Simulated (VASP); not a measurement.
# CdTe (Cmcm) in VASP: further runs

Runs on CdTe. Level: PBEsol. Tasks: electric field gradients.

Program: VASP 6.6.1. These are calculated values, not measurements. Logs are shortened: lines on timing, memory, paths and dates and some standing lists are left out, and cuts for length are marked.

**1. The cell of the first run**

Symmetry: Cmcm, No. 63, orthorhombic system. Conventional cell: a = 6.131 Å, b = 6.189 Å, c = 5.908 Å, α = 90.00°, β = 90.00°, γ = 90.00°. Cd (site symmetry m2m) has 6 Te at 2.97 to 3.16 Å and 2 Cd at 4.04 Å within 4.1 Å. Within 3.9 Å of Te (site symmetry m2m) lie 6 Cd at 2.97 to 3.16 Å.

**2. Electric field gradients, PBEsol (zz strain of -3 %)**

Contents of INCAR:

```
SYSTEM = CdTe
ALGO = Normal
EDIFF = 1E-8
ENCUT = 520
GGA = PS
ISIF = 2
ISMEAR = -1
LASPH = .True.
LCHARG = .False.
LEFG = .True.
LREAL = .False.
LWAVE = .False.
NBANDS = 26
NELM = 80
PREC = Accurate
SIGMA = 0.05
```

Contents of KPOINTS:

```
k-points
0
Gamma
  9 9 6
  0 0 0
```

Contents of POSCAR:

```
CdTe
1.0
    3.0652910000     -3.0946090000      0.0000000000
    3.0652910000      3.0946090000      0.0000000000
    0.0000000000      0.0000000000      5.9079324400
Cd Te
2 2
Direct
    0.2770300000      0.7229700000      0.7500000000
    0.7229700000      0.2770300000      0.2500000000
    0.7661370000      0.2338630000      0.7500000000
    0.2338630000      0.7661370000      0.2500000000
```

Potentials or basis: VASP PAW PBE potentials, release 64 (Cd, Te).

Run with:

```bash
$ cat potpaw_PBE.64/Cd/POTCAR potpaw_PBE.64/Te/POTCAR > POTCAR
$ mpirun -np 1 vasp_std > vasp.out
```

OUTCAR:

```text
SYSTEM = CdTe
   EDIFF = 1E-8
   ENCUT = 520
   GGA = PS
   ISIF = 2
   ISMEAR = -1
   LASPH = .True.
   LREAL = .False.
   NELM = 80
   PREC = Accurate

 ion  position               nearest neighbor table
   1  0.277  0.723  0.750-   4 2.97   4 2.97   3 3.03   3 3.07   3 3.07   3 3.16
   2  0.723  0.277  0.250-   3 2.97   3 2.97   4 3.03   4 3.07   4 3.07   4 3.16
   3  0.766  0.234  0.750-   2 2.97   2 2.97   1 3.03   1 3.07   1 3.07   1 3.16
   4  0.234  0.766  0.250-   1 2.97   1 2.97   2 3.03   2 3.07   2 3.07   2 3.16

  LATTYP: Found a base centered orthorhombic cell.
 ALAT       =     6.1305820000
 B/A-ratio  =     1.0095645079
 C/A-ratio  =     0.9636821496

  Lattice vectors:

 A1 = (   3.0652910000,  -3.0946090000,   0.0000000000)
 A2 = (   3.0652910000,   3.0946090000,   0.0000000000)
 A3 = (   0.0000000000,   0.0000000000,   5.9079324400)

Analysis of symmetry for initial positions (statically):
=====================================================================
 Subroutine PRICEL returns:
 Original cell was already a primitive cell.

 Routine SETGRP: Setting up the symmetry group for a
 base centered orthorhombic supercell.

 Subroutine GETGRP returns: Found  8 space group operations
 (whereof  4 operations were pure point group operations)
 out of a pool of  8 trial point group operations.

The static configuration has the point symmetry C_2h.
 The point group associated with its full space group is D_2h.

Analysis of symmetry for dynamics (positions and initial velocities):
=====================================================================
 Subroutine PRICEL returns:
 Original cell was already a primitive cell.

 Routine SETGRP: Setting up the symmetry group for a
 base centered orthorhombic supercell.

 Subroutine GETGRP returns: Found  8 space group operations
 (whereof  4 operations were pure point group operations)
 out of a pool of  8 trial point group operations.

The dynamic configuration has the point symmetry C_2h.
 The point group associated with its full space group is D_2h.

 Subroutine INISYM returns: Found  8 space group operations
 (whereof  4 operations are pure point group operations),
 and found     1 'primitive' translations

----------------------------------------------------------------------------------------

                                     Primitive cell

  volume of cell :     112.0838

  direct lattice vectors                    reciprocal lattice vectors
     3.065291000 -3.094609000  0.000000000     0.163116650 -0.161571300  0.000000000
     3.065291000  3.094609000  0.000000000     0.163116650  0.161571300  0.000000000
     0.000000000  0.000000000  5.907932440     0.000000000  0.000000000  0.169263953

  length of vectors
     4.355756396  4.355756396  5.907932440     0.229591652  0.229591652  0.169263953

  position of ions in fractional coordinates (direct lattice)
     0.277030000  0.722970000  0.750000000
     0.722970000  0.277030000  0.250000000
     0.766137000  0.233863000  0.750000000
     0.233863000  0.766137000  0.250000000

  ion indices of the primitive-cell ions
   primitive index   ion index
                 1           1
                 2           2
                 3           3
                 4           4

----------------------------------------------------------------------------------------

 KPOINTS: k-points

Automatic generation of k-mesh.
 Grid dimensions read from file:
 generate k-points for:    9    9    6

 Generating k-lattice:

  Cartesian coordinates                     Fractional coordinates (reciprocal lattice)
     0.018124072 -0.017952367  0.000000000     0.111111111  0.000000000  0.000000000
     0.018124072  0.017952367  0.000000000     0.000000000  0.111111111  0.000000000
[... 44 lines left out ...]
   dimension x,y,z NGXF=    64 NGYF=   64 NGZF=   96
   ions per type =               2   2
   NGX,Y,Z   is equivalent  to a cutoff of  12.21, 12.21, 13.51 a.u.
   NGXF,Y,Z  is equivalent  to a cutoff of  24.43, 24.43, 27.01 a.u.
 SYSTEM =  CdTe
   PREC   = accura    normal or accurate (medium, high low for compatibility)
   ISTART =      0    job   : 0-new  1-cont  2-samecut
   ICHARG =      2    charge: 1-file 2-atom 10-const
   ISPIN  =      1    spin polarized calculation?
   LNONCOLLINEAR =      F non collinear calculations
   LSORBIT =      F    spin-orbit coupling
   LASPH  =      T    aspherical Exc in radial PAW
   ENCUT  =  520.0 eV  38.22 Ry    6.18 a.u.   8.10  8.10 10.98*2*pi/ulx,y,z
   NELM   =     80;   NELMIN=  2; NELMDL= -5     # of ELM steps
   EDIFF  = 0.1E-07   stopping-criterion for ELM
   LREAL  =      F    real-space projection
   EDIFFG = 0.1E-06   stopping-criterion for IOM
   NSW    =      0    number of steps for IOM
   IBRION =     -1    ionic relax: 0-MD 1-quasi-New 2-CG
   NFREE  =      0    steps in history (QN), initial steepest desc. (CG)
   ISIF   =      2    stress and relaxation
   ISYM   =      2    0-nonsym 1-usesym 2-fastsym
   POTIM  = 0.5000    time-step for ionic-motion
   TEBEG  =    0.0;   TEEND  =   0.0 temperature during run
   PSTRESS=    0.0 pullay stress
   NELECT =      36.0000    total number of electrons
   NUPDOWN=      -1.0000    fix difference up-down
   EMIN   =  10.00;   EMAX   =-10.00  energy-range for DOS
   EFERMI =   0.00;   METHOD = LEGACY
   ISMEAR =    -1;   SIGMA  =   0.05  broadening in eV -4-tet -1-fermi 0-gaus
   EFERMI_NEDOS =   21; number of points for ismear=-14 and -15
   IALGO  =     38    algorithm
   IMIX   =      4    mixing-type and parameters
     AMIX     =   0.40;   BMIX     =  1.00
     AMIX_MAG =   1.60;   BMIX_MAG =  1.00
  volume/ion in A,a.u.               =      28.02       189.09
  Fermi-wavevector in a.u.,A,eV,Ry     =   1.121144  2.118655 17.102026  1.256963
  Thomas-Fermi vector in A             =   2.257795
   LORBIT       =      0    0 simple, 1 ext, 2 COOP (PROOUT), +10 PAW based schemes
   GGA     = PS    functional components
   LHFCALC =     F    Hartree Fock is set to
   AEXX    =    0.0000 exact exchange contribution
   IVDW    =     0    specifies the selected vdW correction
   LEPSILON=     F    determine dielectric tensor
   LRPA    =     F    only Hartree local field effects (RPA)
 non-spin polarized calculation
  energy-cutoff  :      520.00
  volume of cell :      112.08
 maximum number of plane-waves:      3046
   NGX = 17   NGY = 17   NGZ = 21

 number of electron      36.0000006 magnetization

 Free energy of the ion-electron system (eV)
  ---------------------------------------------------
  ext. energy  EPLUGINS =         0.00000000
  ---------------------------------------------------
  free energy    TOTEN  =       -10.44420107 eV

  energy without entropy =      -10.42639753  energy(sigma->0) =      -10.43529930

 E-fermi :   3.9197     XC(G=0):  -9.9545

 val. band max:        3.9026458056   @ k =   0.4444   0.4444   0.1667
 cond. band min:       3.9208110936   @ k =   0.2222   0.2222   0.5000
 fundamental gap:      0.0181652880
 Fermi energy:         3.9196876655

 k-point     1 :       0.0000    0.0000    0.0000
  band No.  band energies     occupation
      1      -7.7779      2.00000
      2      -6.8560      2.00000
      3      -4.3486      2.00000
      4      -4.3452      2.00000
      5      -4.3183      2.00000
      6      -4.3155      2.00000
[... 685 lines left out ...]
     25      13.2023      0.00000
     26      13.3479      0.00000

 [... further k-points ...]

------------------------ aborting loop because EDIFF is reached ----------------------------------------

  FORCE on cell =-STRESS in cart. coord.  units (eV):
  Direction    XX          YY          ZZ          XY          YZ          ZX
  --------------------------------------------------------------------------------------
  -------------------------------------------------------------------------------------
  Total       -1.6315282     -1.5489694     -0.1006271      0.0000000      0.0000000      0.0000000
  in kB      -23.3218045    -22.1416712     -1.4384094      0.0000000      0.0000000      0.0000000
  external PRESSURE =     -15.6339617 kB  Pullay stress =       0.0000000 kB

 VOLUME and BASIS-vectors are now :
 -----------------------------------------------------------------------------
  energy-cutoff  :      520.00
  volume of cell :      112.08
      direct lattice vectors                 reciprocal lattice vectors
     3.065291000 -3.094609000  0.000000000     0.163116650 -0.161571300  0.000000000
     3.065291000  3.094609000  0.000000000     0.163116650  0.161571300  0.000000000
     0.000000000  0.000000000  5.907932440     0.000000000  0.000000000  0.169263953

 POSITION                                       TOTAL-FORCE (eV/Angst)
 -----------------------------------------------------------------------------------
      3.06529      1.38001      4.43095         0.000000      0.015544     -0.000000
      3.06529     -1.38001      1.47698         0.000000     -0.015544     -0.000000
      3.06529     -1.64718      4.43095         0.000000      0.015204      0.000000
      3.06529      1.64718      1.47698         0.000000     -0.015204     -0.000000
 -----------------------------------------------------------------------------------
    total drift:                                0.000000      0.000000      0.000000

  FREE ENERGIE OF THE ION-ELECTRON SYSTEM (eV)
  ---------------------------------------------------
  free  energy   TOTEN  =       -10.4442010653 eV

  energy  without entropy=      -10.4263975284  energy(sigma->0) =      -10.43529930

 Electric field gradients (V/A^2)
---------------------------------------------------------------------
 ion       V_xx      V_yy      V_zz      V_xy      V_xz      V_yz
---------------------------------------------------------------------
   1      10.212    14.902   -25.115    -0.000    -0.000     0.000
   2      10.212    14.902   -25.115     0.000    -0.000     0.000
   3     -11.412   -31.414    42.825     0.000     0.000     0.000
   4     -11.412   -31.414    42.825    -0.000    -0.000     0.000
---------------------------------------------------------------------

 Electric field gradients after diagonalization (V/A^2)
 (convention: |V_zz| > |V_xx| > |V_yy|)
----------------------------------------------------------------------
 ion       V_xx      V_yy      V_zz     asymmetry (V_yy - V_xx)/ V_zz
----------------------------------------------------------------------
   1      14.902    10.212   -25.115       0.187
   2      14.902    10.212   -25.115       0.187
   3     -31.414   -11.412    42.825       0.467
   4     -31.414   -11.412    42.825       0.467
----------------------------------------------------------------------

           NMR quadrupolar parameters

 Cq : quadrupolar parameter    Cq=e*Q*V_zz/h
 eta: asymmetry parameters     (V_yy - V_xx)/ V_zz
 Q  : nuclear electric quadrupole moment in mb (millibarn)
----------------------------------------------------------------------
 ion       Cq(MHz)       eta       Q (mb)
----------------------------------------------------------------------
   1      -0.061       0.187       1.000
   2      -0.061       0.187       1.000
   3       0.104       0.467       1.000
   4       0.104       0.467       1.000
----------------------------------------------------------------------
```

Run time: 1.8 min. Hardware: 1 thread of Intel Xeon 6975P-C (Granite Rapids), shared host; peak memory 0.39 GiB.

Results:

```yaml
Free_energy: -10.4442 eV
Pressure: -1.6 GPa
Largest_force: 0.016 eV/Å
Band_gap_on_the_k_mesh: zero (bands 18 and 19 overlap by 1.22 eV)
Largest_electric_field_gradient_by_atom: Cd -25.1; Te +42.8 V/Å²
```

Forces on the atoms (eV/Å):
```
Cd   0.000  0.016  0.000
Cd   0.000 -0.016  0.000
Te   0.000  0.015  0.000
Te   0.000 -0.015  0.000
```

Stress tensor (GPa, compression positive):
```
-2.33  0.00  0.00
 0.00 -2.21  0.00
 0.00  0.00 -0.14
```

Electric field gradients, principal values (V/Å²):
| atom | least | middle | greatest (by size) |
| --- | --- | --- | --- |
| 1 Cd | 10.212 | 14.902 | -25.115 |
| 2 Cd | 10.212 | 14.902 | -25.115 |
| 3 Te | -11.412 | -31.414 | 42.825 |
| 4 Te | -11.412 | -31.414 | 42.825 |

Caveat: the cell differs from its parent crystal (zz strain of -3 %); without QUAD_EFG the Cq values of the log hold for a quadrupole moment of 1 mb, not for the nuclei; the PAW data sets were made with another functional, which shifts forces and pressure a little; spin-orbit coupling is left out, which moves the levels of the heavy elements.

**3. Electric field gradients, PBEsol (equal xx and yy strain of -1 %)**

Contents of INCAR:

```
  PREC = Accurate
  ENCUT = 520
  EDIFF = 1E-8
  ISMEAR = -1
  SIGMA = 0.05
  LREAL = False
  LASPH = True
  NELM = 100
  ALGO = Normal
  ISIF = 2
  LWAVE = False
  LCHARG = False
  GGA = PS
  LEFG = True
  NBANDS = 26
```

Contents of KPOINTS:

```
Automatic mesh
0
Gamma
  9 9 6
```

Contents of POSCAR:

```
CdTe
1.0
    3.0346380900     -3.0636629100      0.0000000000
    3.0346380900      3.0636629100      0.0000000000
    0.0000000000      0.0000000000      6.0906520000
Cd Te
2 2
Direct
    0.2770300000      0.7229700000      0.7500000000
    0.7229700000      0.2770300000      0.2500000000
    0.7661370000      0.2338630000      0.7500000000
    0.2338630000      0.7661370000      0.2500000000
```

Potentials or basis: VASP PAW PBE potentials, release 64 (Cd, Te).

Run with:

```bash
$ cat potpaw_PBE.64/Cd/POTCAR potpaw_PBE.64/Te/POTCAR > POTCAR
$ mpirun -np 1 vasp_std > vasp.out
```

OUTCAR:

```text
PREC = Accurate
   ENCUT = 520
   EDIFF = 1E-8
   ISMEAR = -1
   LREAL = False
   LASPH = True
   NELM = 100
   ISIF = 2
   GGA = PS

 ion  position               nearest neighbor table
   1  0.277  0.723  0.750-   3 3.00   3 3.04   3 3.04   4 3.06   4 3.06   3 3.13
   2  0.723  0.277  0.250-   4 3.00   4 3.04   4 3.04   3 3.06   3 3.06   4 3.13
   3  0.766  0.234  0.750-   1 3.00   1 3.04   1 3.04   2 3.06   2 3.06   1 3.13
   4  0.234  0.766  0.250-   2 3.00   2 3.04   2 3.04   1 3.06   1 3.06   2 3.13

  LATTYP: Found a base centered orthorhombic cell.
 ALAT       =     6.0692761800
 B/A-ratio  =     1.0095645079
 C/A-ratio  =     1.0035219719

  Lattice vectors:

[... 925 lines left out ...]
---------------------------------------------------------------------
   1      -3.695     2.152     1.544     0.000    -0.000     0.000
   2      -3.695     2.152     1.544     0.000    -0.000     0.000
   3      14.921     0.509   -15.429     0.000    -0.000     0.000
   4      14.921     0.509   -15.429    -0.000    -0.000    -0.000
---------------------------------------------------------------------

 Electric field gradients after diagonalization (V/A^2)
 (convention: |V_zz| > |V_xx| > |V_yy|)
----------------------------------------------------------------------
 ion       V_xx      V_yy      V_zz     asymmetry (V_yy - V_xx)/ V_zz
----------------------------------------------------------------------
   1       2.152     1.544    -3.695       0.165
   2       2.152     1.544    -3.695       0.165
   3      14.921     0.509   -15.429       0.934
   4      14.921     0.509   -15.429       0.934
----------------------------------------------------------------------

           NMR quadrupolar parameters

 Cq : quadrupolar parameter    Cq=e*Q*V_zz/h
 eta: asymmetry parameters     (V_yy - V_xx)/ V_zz
 Q  : nuclear electric quadrupole moment in mb (millibarn)
----------------------------------------------------------------------
 ion       Cq(MHz)       eta       Q (mb)
----------------------------------------------------------------------
   1      -0.009       0.165       1.000
   2      -0.009       0.165       1.000
   3      -0.037       0.934       1.000
   4      -0.037       0.934       1.000
----------------------------------------------------------------------
```

Run time: 1.8 min. Hardware: 1 thread of Intel Xeon 6975P-C (Granite Rapids), shared host; peak memory 0.39 GiB.

Results:

| Item | Value |
| --- | --- |
| Free energy | -10.4490 eV |
| Pressure | -2.2 GPa |
| Largest force | 0.058 eV/Å |
| Band gap on the k mesh | zero (bands 18 and 19 overlap by 1.26 eV) |
| Largest electric field gradient by atom | Cd -3.7; Te -15.4 V/Å² |

Forces on the atoms (eV/Å):
```
Cd   0.000  0.058  0.000
Cd   0.000 -0.058  0.000
Te   0.000  0.032  0.000
Te   0.000 -0.032  0.000
```

Electric field gradients, principal values (V/Å²):
| atom | least | middle | greatest (by size) |
| --- | --- | --- | --- |
| 1 Cd | 1.544 | 2.152 | -3.695 |
| 2 Cd | 1.544 | 2.152 | -3.695 |
| 3 Te | 0.509 | 14.921 | -15.429 |
| 4 Te | 0.509 | 14.921 | -15.429 |

Caveat: the cell differs from its parent crystal (equal xx and yy strain of -1 %); without QUAD_EFG the Cq values of the log hold for a quadrupole moment of 1 mb, not for the nuclei; the PAW data sets were made with another functional, which shifts forces and pressure a little; spin-orbit coupling is left out, which moves the levels of the heavy elements.

(Continued in part 2 of 2.)

The gap in the log of VASP goes by the Fermi energy; the results here count the filled bands.